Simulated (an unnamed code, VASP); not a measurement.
## Ti2Co in VASP and in the unnamed code

```xyz
6
Lattice="0.0000 3.3650 3.3650 3.3650 0.0000 3.3650 3.3650 3.3650 0.0000" Properties=species:S:1:pos:R:3 pbc="T T T"
Ti    0.8413    0.8413    0.8413
Ti    0.8413    2.5238    2.5238
Ti    2.5238    2.5238    0.8413
Ti    2.5238    0.8413    2.5238
Co    3.3650    3.3650    3.3650
Co    5.0475    5.0475    5.0475
```

Alike in both runs: task relaxation of cell and atoms; functional LDA; k mesh 6 × 6 × 6; occupations gaussian, width 0.1 eV; collinear spin.

|  | VASP | unnamed code |
| --- | --- | --- |
| version | VASP 6.6.1 | unnamed code |
| potentials or method | VASP PAW LDA potentials, release 64 (Ti_sv, Co) | scalar-relativistic, plane waves, PAW |
| plane-wave cutoff (eV) | 600 | 420 |
| valence electrons in the cell | 66 | 82 |

The unnamed code gave:

```
gap on the k mesh at the Fermi level, each at its own relaxed structure (eV)  : none
net moment per atom (μB)                                                      : 0.22
size of the moment on the site where the two differ most (μB)                 : 0.63
relaxed volume (Å³/atom)                                                      : 13.48
relaxed length of the cell vector where the two differ most in proportion (Å) : 4.854
```

Problem. Which values does VASP return?

Solution. gap on the k mesh at the Fermi level, each at its own relaxed structure (eV): none; net moment per atom (μB): 0.00; size of the moment on the site where the two differ most (μB): 0.00; relaxed volume (Å³/atom): 13.49; relaxed length of the cell vector where the two differ most in proportion (Å): 4.856.

The net moments are unlike, so the other rows may belong to different states. LDA's correlation is that of Perdew and Zunger in VASP and of Perdew and Wang (1992) in the unnamed code. Site moments also hang on the region over which each program counts them. A gap of «none» marks a metal or a gap that the smearing closes. VASP's potentials hold 66 valence electrons a cell and the unnamed code's 82, so a difference there can come from the potentials and not from the codes.

Time and hardware:

- unnamed code: 28 s of wall time on 2 threads of an Arm Neoverse V2, started by `dft run input.yaml --threads 2 --pin off --max-ram 6144MiB --backend cpu --events-out ev --progress --plain --runs-dir out`.

Each run was timed once on a host shared with other jobs, which can slow it. The unnamed code's time covers its whole relaxation, of 4 steps. The unnamed code was a development build.
